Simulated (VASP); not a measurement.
# Al in VASP: notebook

Al is run at these levels: LDA; tasks: single point, relaxation of the atoms.

All numbers are computed with VASP 6.6.1; they aren't measurements. Logs are shortened: lines on timing, memory, paths and dates and some standing lists are left out, and cuts for length are marked.

## (1) The cell of the first run

The cell holds a slab with vacuum, 12 atoms: a = 5.728 Å, b = 5.728 Å, c = 16.677 Å, α = 90.00°, β = 90.00°, γ = 60.00°.

## (2) Single point, LDA

Input file INCAR:

```
PREC = Accurate
ENCUT = 400
EDIFF = 1E-6
ISMEAR = -1
SIGMA = 0.05
LREAL = False
LASPH = True
NELM = 120
ALGO = Normal
ISIF = 2
LWAVE = False
LCHARG = False
NBANDS = 30
GGA_COMPAT = False
NELMDL = -8
```

Input file KPOINTS:

```
Automatic mesh
0
Gamma
  3 3 1
```

Input file POSCAR:

```
Al
1.0
    5.7275651202      0.0000002887      0.0000000000
    2.8637823101      4.9602170403      0.0000000000
    0.0000000000      0.0000000000     16.6765370000
Al
12
Direct
    0.1666666667      0.1666666667      0.0599645167
    0.6666666667      0.1666666667      0.0599645167
    0.1666666667      0.6666666667      0.0599645167
    0.6666666667      0.6666666667      0.0599645167
   -0.1666666667      0.3333333333      0.2001775667
    0.3333333333      0.3333333333      0.2001775667
   -0.1666666667      0.8333333333      0.2001775667
    0.3333333333      0.8333333333      0.2001775667
    0.0000000000      0.0000000000      0.3403906167
    0.5000000000      0.0000000000      0.3403906167
    0.0000000000      0.5000000000      0.3403906167
    0.5000000000      0.5000000000      0.3403906167
```

Potentials or basis: VASP PAW LDA potentials, release 64 (Al).

The run is started by

```bash
> cat potpaw_LDA.64/Al/POTCAR > POTCAR
> mpirun -np 1 vasp_std > vasp.out
```

OUTCAR:

```text
PREC = Accurate
   ENCUT = 400
   EDIFF = 1E-6
   ISMEAR = -1
   LREAL = False
   LASPH = True
   NELM = 120
   ISIF = 2
   NELMDL = -8

 ion  position               nearest neighbor table
   1  0.167  0.167  0.060-   6 2.86   5 2.86   8 2.86   2 2.86   2 2.86   4 2.86   4 2.86   3 2.86
                             3 2.86
   2  0.667  0.167  0.060-   5 2.86   6 2.86   7 2.86   1 2.86   1 2.86   3 2.86   3 2.86   4 2.86
                             4 2.86
   3  0.167  0.667  0.060-   8 2.86   7 2.86   6 2.86   4 2.86   4 2.86   2 2.86   2 2.86   1 2.86
                             1 2.86
   4  0.667  0.667  0.060-   7 2.86   8 2.86   5 2.86   3 2.86   3 2.86   1 2.86   1 2.86   2 2.86
                             2 2.86
   5  0.833  0.333  0.200-   2 2.86  12 2.86   9 2.86   1 2.86  11 2.86   4 2.86   6 2.86   6 2.86
                             8 2.86   8 2.86   7 2.86   7 2.86
   6  0.333  0.333  0.200-   1 2.86  11 2.86  10 2.86   2 2.86  12 2.86   3 2.86   5 2.86   5 2.86
                             7 2.86   7 2.86   8 2.86   8 2.86
   7  0.833  0.833  0.200-   4 2.86  10 2.86  11 2.86   3 2.86   9 2.86   2 2.86   8 2.86   8 2.86
                             6 2.86   6 2.86   5 2.86   5 2.86
   8  0.333  0.833  0.200-   3 2.86   9 2.86  12 2.86   4 2.86  10 2.86   1 2.86   7 2.86   7 2.86
                             5 2.86   5 2.86   6 2.86   6 2.86
   9  0.000  0.000  0.340-   8 2.86   5 2.86   7 2.86  10 2.86  10 2.86  12 2.86  12 2.86  11 2.86
                            11 2.86
  10  0.500  0.000  0.340-   7 2.86   6 2.86   8 2.86   9 2.86   9 2.86  11 2.86  11 2.86  12 2.86
                            12 2.86
  11  0.000  0.500  0.340-   6 2.86   7 2.86   5 2.86  12 2.86  12 2.86  10 2.86  10 2.86   9 2.86
                             9 2.86
  12  0.500  0.500  0.340-   5 2.86   8 2.86   6 2.86  11 2.86  11 2.86   9 2.86   9 2.86  10 2.86
                            10 2.86

  LATTYP: Found a hexagonal cell.
 ALAT       =     5.7275651202
 C/A-ratio  =     2.9116276550

  Lattice vectors:

 A1 = (  -2.8637823101,  -4.9602170403,   0.0000000000)
 A2 = (   5.7275651202,   0.0000002887,   0.0000000000)
 A3 = (   0.0000000000,   0.0000000000,  16.6765370000)

Analysis of symmetry for initial positions (statically):
=====================================================================
 Subroutine PRICEL returns following result:

  LATTYP: Found a hexagonal cell.
 ALAT       =     2.8637825601
 C/A-ratio  =     5.8232553100

  Lattice vectors:

 A1 = (  -1.4318911551,  -2.4801085201,   0.0000000000)
 A2 = (   2.8637825601,   0.0000001444,   0.0000000000)
 A3 = (   0.0000000000,   0.0000000000,  16.6765370000)

   4 primitive cells build up your supercell.

 Routine SETGRP: Setting up the symmetry group for a
 hexagonal supercell.

 Subroutine GETGRP returns: Found 12 space group operations
 (whereof  6 operations were pure point group operations)
 out of a pool of 24 trial point group operations.

The static configuration has the point symmetry C_3v.
 The point group associated with its full space group is D_3d.

Analysis of symmetry for dynamics (positions and initial velocities):
=====================================================================
 Subroutine PRICEL returns following result:

  LATTYP: Found a hexagonal cell.
 ALAT       =     2.8637825601
 C/A-ratio  =     5.8232553100

  Lattice vectors:

 A1 = (  -1.4318911551,  -2.4801085201,   0.0000000000)
 A2 = (   2.8637825601,   0.0000001444,   0.0000000000)
 A3 = (   0.0000000000,   0.0000000000,  16.6765370000)

   4 primitive cells build up your supercell.

 Routine SETGRP: Setting up the symmetry group for a
 hexagonal supercell.

 Subroutine GETGRP returns: Found 12 space group operations
 (whereof  6 operations were pure point group operations)
 out of a pool of 24 trial point group operations.

The dynamic configuration has the point symmetry C_3v.
 The point group associated with its full space group is D_3d.

 Subroutine INISYM returns: Found 12 space group operations
 (whereof  6 operations are pure point group operations),
 and found     4 'primitive' translations

----------------------------------------------------------------------------------------

                                     Primitive cell

  volume of cell :     118.4450

  direct lattice vectors                    reciprocal lattice vectors
    -1.431891155 -2.480108520  0.000000000     0.000000020 -0.403208175  0.000000000
     2.863782560  0.000000144  0.000000000     0.349188532 -0.201604070  0.000000000
     0.000000000  0.000000000 16.676537000     0.000000000  0.000000000  0.059964488

  length of vectors
     2.863782560  2.863782560 16.676537000     0.403208175  0.403208175  0.059964488

  position of ions in fractional coordinates (direct lattice)
     0.666666667  0.333333333  0.059964517
     0.333333333  0.666666667  0.200177567
     0.000000000  0.000000000  0.340390617

  ion indices of the primitive-cell ions
   primitive index   ion index
                 1           1
                 2           6
                 3           9

----------------------------------------------------------------------------------------

 KPOINTS: Automatic mesh

Automatic generation of k-mesh.
 Grid dimensions read from file:
 generate k-points for:    3    3    1

 Generating k-lattice:

  Cartesian coordinates                     Fractional coordinates (reciprocal lattice)
     0.058198089 -0.033600678  0.000000000     0.333333333  0.000000000  0.000000000
    -0.000000003  0.067201362  0.000000000     0.000000000  0.333333333  0.000000000
     0.000000000  0.000000000  0.059964488     0.000000000  0.000000000  1.000000000

  Length of vectors
     0.067201362  0.067201362  0.059964488

  Shift w.r.t. Gamma in fractional coordinates (k-lattice)
     0.000000000  0.000000000  0.000000000

 Subroutine IBZKPT returns following result:
 ===========================================

 Found      3 irreducible k-points:

 Following reciprocal coordinates:
            Coordinates               Weight
  0.000000  0.000000  0.000000      1.000000
  0.333333  0.000000  0.000000      6.000000
 -0.333333  0.333333  0.000000      2.000000
   k-points           NKPTS =      3   k-points in BZ     NKDIM =      3   number of bands    NBANDS=     30
   number of dos      NEDOS =    301   number of ions     NIONS =     12
   total plane-waves  NPLWV = 179200
   dimension x,y,z NGX =    40 NGY =   40 NGZ =  112
   dimension x,y,z NGXF=    80 NGYF=   80 NGZF=  224
   ions per type =              12
   NGX,Y,Z   is equivalent  to a cutoff of  11.61, 11.61, 11.17 a.u.
   NGXF,Y,Z  is equivalent  to a cutoff of  23.22, 23.22, 22.33 a.u.
 SYSTEM =  unknown system
   PREC   = accura    normal or accurate (medium, high low for compatibility)
   ISTART =      0    job   : 0-new  1-cont  2-samecut
   ICHARG =      2    charge: 1-file 2-atom 10-const
   ISPIN  =      1    spin polarized calculation?
   LNONCOLLINEAR =      F non collinear calculations
   LSORBIT =      F    spin-orbit coupling
   LASPH  =      T    aspherical Exc in radial PAW
   ENCUT  =  400.0 eV  29.40 Ry    5.42 a.u.   9.34  9.34 27.20*2*pi/ulx,y,z
   NELM   =    120;   NELMIN=  2; NELMDL= -8     # of ELM steps
   EDIFF  = 0.1E-05   stopping-criterion for ELM
   LREAL  =      F    real-space projection
   EDIFFG = 0.1E-04   stopping-criterion for IOM
   NSW    =      0    number of steps for IOM
   IBRION =     -1    ionic relax: 0-MD 1-quasi-New 2-CG
   NFREE  =      0    steps in history (QN), initial steepest desc. (CG)
   ISIF   =      2    stress and relaxation
   ISYM   =      2    0-nonsym 1-usesym 2-fastsym
   POTIM  = 0.5000    time-step for ionic-motion
   TEBEG  =    0.0;   TEEND  =   0.0 temperature during run
   PSTRESS=    0.0 pullay stress
   NELECT =      36.0000    total number of electrons
   NUPDOWN=      -1.0000    fix difference up-down
   EMIN   =  10.00;   EMAX   =-10.00  energy-range for DOS
   EFERMI =   0.00;   METHOD = LEGACY
   ISMEAR =    -1;   SIGMA  =   0.05  broadening in eV -4-tet -1-fermi 0-gaus
   EFERMI_NEDOS =   21; number of points for ismear=-14 and -15
   IALGO  =     38    algorithm
   IMIX   =      4    mixing-type and parameters
     AMIX     =   0.40;   BMIX     =  1.00
     AMIX_MAG =   1.60;   BMIX_MAG =  1.00
  volume/ion in A,a.u.               =      39.48       266.44
  Fermi-wavevector in a.u.,A,eV,Ry     =   0.693399  1.310335  6.541719  0.480803
  Thomas-Fermi vector in A             =   1.775602
   LORBIT       =      0    0 simple, 1 ext, 2 COOP (PROOUT), +10 PAW based schemes
   GGA     = CA    functional components
   LHFCALC =     F    Hartree Fock is set to
   AEXX    =    0.0000 exact exchange contribution
   IVDW    =     0    specifies the selected vdW correction
   LEPSILON=     F    determine dielectric tensor
   LRPA    =     F    only Hartree local field effects (RPA)
 non-spin polarized calculation
  energy-cutoff  :      400.00
  volume of cell :      473.78
 maximum number of plane-waves:      8623
 NGX is ok and might be reduce to    40

 number of electron      36.0000000 magnetization

 Free energy of the ion-electron system (eV)
  ---------------------------------------------------
  ext. energy  EPLUGINS =         0.00000000
  ---------------------------------------------------
  free energy    TOTEN  =       -46.97179382 eV

  energy without entropy =      -46.87262268  energy(sigma->0) =      -46.92220825

 E-fermi :   0.6645     XC(G=0):  -5.4153

 val. band max:        0.5893605980   @ k =   0.3333   0.0000   0.0000
 cond. band min:       0.6934565649   @ k =   0.0000   0.0000   0.0000
 fundamental gap:      0.1040959669
 Fermi energy:         0.6644784928

 k-point     1 :       0.0000    0.0000    0.0000
  band No.  band energies     occupation
      1      -9.5734      2.00000
      2      -7.8156      2.00000
      3      -5.2517      2.00000
      4      -3.7386      2.00000
      5      -3.7386      2.00000
      6      -3.7386      2.00000
[... 22 lines left out ...]
     29       3.5400      0.00000
     30       3.9517      0.00000

 k-point     2 :       0.3333    0.0000    0.0000
  band No.  band energies     occupation
      1      -8.9101      2.00000
      2      -7.1574      2.00000
      3      -6.9390      2.00000
      4      -5.2032      2.00000
      5      -4.9962      2.00000
      6      -4.9962      2.00000
[... 22 lines left out ...]
     29       4.3608      0.00000
     30       4.3608      0.00000

 k-point     3 :      -0.3333    0.3333    0.0000
  band No.  band energies     occupation
      1      -7.5928      2.00000
      2      -7.5928      2.00000
      3      -7.5928      2.00000
      4      -5.8510      2.00000
      5      -5.8510      2.00000
      6      -5.8510      2.00000
[... 22 lines left out ...]
     29       4.1876      0.00000
     30       4.1876      0.00000

------------------------ aborting loop because EDIFF is reached ----------------------------------------

  FORCE on cell =-STRESS in cart. coord.  units (eV):
  Direction    XX          YY          ZZ          XY          YZ          ZX
  --------------------------------------------------------------------------------------
  -------------------------------------------------------------------------------------
  Total       -8.9911812     -8.9911812     -0.9667047     -0.0000000      0.0000000     -0.0000000
  in kB      -30.4054027    -30.4054027     -3.2690971     -0.0000000      0.0000000     -0.0000000
  external PRESSURE =     -21.3599675 kB  Pullay stress =       0.0000000 kB

 VOLUME and BASIS-vectors are now :
 -----------------------------------------------------------------------------
  energy-cutoff  :      400.00
  volume of cell :      473.78
      direct lattice vectors                 reciprocal lattice vectors
     5.727565120  0.000000289  0.000000000     0.174594266 -0.100802035  0.000000000
     2.863782310  4.960217040  0.000000000    -0.000000010  0.201604087  0.000000000
     0.000000000  0.000000000 16.676537000     0.000000000  0.000000000  0.059964488

 POSITION                                       TOTAL-FORCE (eV/Angst)
 -----------------------------------------------------------------------------------
      1.43189      0.82670      1.00000        -0.000000      0.000000      0.050850
      4.29567      0.82670      1.00000        -0.000000      0.000000      0.050850
      2.86378      3.30681      1.00000         0.000000      0.000000      0.050850
      5.72756      3.30681      1.00000        -0.000000      0.000000      0.050850
      5.72757      1.65341      3.33827         0.000000      0.000000     -0.000000
      2.86378      1.65341      3.33827         0.000000     -0.000000     -0.000000
      7.15946      4.13351      3.33827         0.000000      0.000000     -0.000000
      4.29567      4.13351      3.33827        -0.000000     -0.000000     -0.000000
      0.00000      0.00000      5.67654         0.000000      0.000000     -0.050850
      2.86378      0.00000      5.67654         0.000000      0.000000     -0.050850
      1.43189      2.48011      5.67654        -0.000000     -0.000000     -0.050850
      4.29567      2.48011      5.67654         0.000000      0.000000     -0.050850
 -----------------------------------------------------------------------------------
    total drift:                               -0.000000     -0.000000      0.000037

  FREE ENERGIE OF THE ION-ELECTRON SYSTEM (eV)
  ---------------------------------------------------
  free  energy   TOTEN  =       -46.9717938198 eV

  energy  without entropy=      -46.8726226755  energy(sigma->0) =      -46.92220825
```

Wall time 42 s (1 thread of Intel Xeon 8481C, shared host); peak memory 0.3 GiB.

Results:

* Free energy: -46.9718 eV
* Largest force: 0.051 eV/Å
* Band gap on the k mesh: zero (bands 18 and 19 overlap by 0.10 eV)

Forces in eV/Å, atoms in the order of the input:
```
Al   0.000  0.000  0.051
Al   0.000  0.000  0.051
Al   0.000  0.000  0.051
Al   0.000  0.000  0.051
Al   0.000  0.000  0.000
Al   0.000  0.000  0.000
Al   0.000  0.000  0.000
Al   0.000  0.000  0.000
Al   0.000  0.000 -0.051
Al   0.000  0.000 -0.051
Al   0.000  0.000 -0.051
Al   0.000  0.000 -0.051
```

Caveat: the k points lie up to 0.42 Å⁻¹ apart; there is no dipole correction, which matters where the two faces differ.

[end of part 1 of 2]

The gap in the log of VASP goes by the Fermi energy; the results here count the filled bands.